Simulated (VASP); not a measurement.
A run of VASP 6.6.1:

File INCAR:

```
SYSTEM = AlN
ALGO     = Normal         ! electronic algorithm
DIPOL    = 0.5 0.5 0.500
EDIFF    = 1E-7           ! SCF threshold, eV
ENCUT    = 520            ! plane-wave cutoff, eV
GGA      = PE             ! functional
IDIPOL   = 3            
ISIF     = 2              ! what is computed and relaxed
ISMEAR   = 0              ! smearing method
LASPH    = .True.         ! aspherical terms in the spheres
LCHARG   = .True.         ! write CHGCAR
LDIPOL   = .True.       
LELF     = .True.         ! ELF
LREAL    = .False.        ! projectors in reciprocal space
LVACPOTAV= .True.       
LVHAR    = .True.       
LWAVE    = .False.        ! write WAVECAR
NBANDS   = 36             ! bands
NELM     = 100            ! most SCF steps
PREC     = Accurate       ! precision mode
SIGMA    = 0.05           ! smearing width, eV
```

Contents of KPOINTS:

```
k-points
0
Gamma
  9 9 1
  0 0 0
```

POSCAR

```
AlN
1.0
    3.1302395629      0.0000000000      0.0000000000
   -1.5651197815      2.7108669814      0.0000000000
    0.0000000000      0.0000000000     28.1393661353
N Al
6 6
Direct
    0.3333333333      0.6666666667      0.2665305240
    0.6666666667      0.3333333333      0.3556935071
    0.3333333333      0.6666666667      0.4448564902
    0.6666666667      0.3333333333      0.5340194733
    0.3333333333      0.6666666667      0.6231824564
    0.6666666667      0.3333333333      0.7123454395
    0.6666666667      0.3333333333      0.2876545605
    0.3333333333      0.6666666667      0.3768175436
    0.6666666667      0.3333333333      0.4659805267
    0.3333333333      0.6666666667      0.5551435098
    0.6666666667      0.3333333333      0.6443064929
    0.3333333333      0.6666666667      0.7334694760
```

Potentials or basis: VASP PAW PBE potentials, release 64 (N, Al).

The run is started by

```console
$ cat potpaw_PBE.64/N/POTCAR potpaw_PBE.64/Al/POTCAR > POTCAR
$ mpirun -np 1 vasp_std > vasp.out
```

Hardware: 1 thread of AMD EPYC 9R45 96-Core Processor (Zen 5) (shared host).

How long does it take, and how much memory?

Run time: 3.7 min on 1 thread of AMD EPYC 9R45 96-Core Processor (Zen 5), on a shared host, peak memory 0.33 GiB. Counts: scf iterations 56, k points 12.
